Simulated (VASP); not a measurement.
The system is P.

```
P
1.0
     1.66016   -5.61509    0.00000
     1.66016    5.61509    0.00000
     0.00000    0.00000    4.54419
P
4
Direct
  0.09447 0.90553 0.91416
  0.59447 0.40553 0.58584
  0.90553 0.09447 0.08584
  0.40553 0.59447 0.41416
```

Base run:

| Property | Result |
| --- | --- |
| Program | VASP 6.6.1 |
| Functional | PBE |
| Potentials or basis | VASP PAW PBE potentials, release 64 (P) |
| Cutoff | 520 eV |
| k mesh | 6 × 6 × 4 |
| Occupations | fermi-dirac, width 0.05 eV |
| Spin | no spin polarisation |

Its results: band gap on the k mesh 0.14 eV; pressure -0.3 GPa; largest force 0.051 eV/Å.

Task: The run is repeated on the same cell with these changes: k mesh from 6 × 6 × 4 to 9 × 9 × 7; further incar settings from ALGO = Normal; EDIFF = 1e-07; NBANDS = 18 to ALGO = Normal; EDIFF = 1e-06; NBANDS = 18. What comes out?

Result: Band gap on the k mesh 0.24 eV; pressure -0.4 GPa; largest force 0.055 eV/Å.

A k mesh can miss the band edges.

Cost: of two timed runs behind this (PBE single point; inputs of 4 atoms), the shorter took 2 min of wall time and the longer 5.1 min, on one MPI rank of Intel Xeon 8259CL. Launch command: `mpirun -np 1 vasp_std > vasp.out`. The hosts were shared with other jobs, which can slow a run.
